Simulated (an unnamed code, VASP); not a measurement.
KMgH3N2 in VASP and in the unnamed code

```
K Mg H N
1.0
     9.34970    0.00000    0.00000
     0.00000    3.66310    0.00000
     0.00000    0.00000    9.89010
K Mg H N
4 4 12 8
Direct
  0.21890 0.75000 0.15400
  0.28110 0.25000 0.65400
  0.71890 0.75000 0.34600
  0.78110 0.25000 0.84600
  0.03210 0.25000 0.39560
  0.46790 0.75000 0.89560
  0.53210 0.25000 0.10440
  0.96790 0.75000 0.60440
  0.22760 0.75000 0.44400
  0.27240 0.25000 0.94400
  0.72760 0.75000 0.05600
  0.77240 0.25000 0.55600
  0.43510 0.04300 0.35700
  0.06490 0.95700 0.85700
  0.93510 0.45700 0.14300
  0.56490 0.54300 0.64300
  0.56490 0.95700 0.64300
  0.93510 0.04300 0.14300
  0.06490 0.54300 0.85700
  0.43510 0.45700 0.35700
  0.12380 0.75000 0.45400
  0.37620 0.25000 0.95400
  0.62380 0.75000 0.04600
  0.87620 0.25000 0.54600
  0.47720 0.25000 0.30480
  0.02280 0.75000 0.80480
  0.97720 0.25000 0.19520
  0.52280 0.75000 0.69520
```

Alike in both runs: task relaxation of the atoms; functional PBE; k mesh 3 × 8 × 3; occupations fermi-dirac, width 0.02 eV; no spin polarisation.

```csv
,VASP,unnamed code
version,VASP 6.6.1,unnamed code
potentials or method,"VASP PAW PBE potentials, release 64 (K_sv, Mg, H, N)","plane-wave PAW, scalar-relativistic"
plane-wave cutoff (eV),520,420
valence electrons in the cell,96,128
```

The unnamed code gave:

```
gap on the k mesh at the Fermi level, each at its own relaxed structure (eV) : 1.84
```

Task: Which values does VASP return?

Result: gap on the k mesh at the Fermi level, each at its own relaxed structure (eV): 1.83.

VASP's potentials hold 96 valence electrons a cell and the unnamed code's 128, so a difference there can come from the potentials and not from the codes. The unnamed code's warnings: stress scf threshold loose.

Run times:

|  | VASP | unnamed code |
| --- | --- | --- |
| wall time | not given | 180 s |
| run on | 4 cores (one MPI rank each) | 2 threads |
| processor | AMD EPYC 9R45 (Zen 5) | Intel Xeon at 2.5 GHz (Skylake/Cascade Lake) |
| launch command | `mpirun -np 4 vasp_std > vasp.out` | `dft run input.yaml --threads 2 --pin off --max-ram 5120MiB --backend cpu --events-out ev --progress --plain --runs-dir out` |

Each run was timed once on a host shared with other jobs, which can slow it. The unnamed code's time covers its whole relaxation, of 6 steps. The unnamed code was a development build.
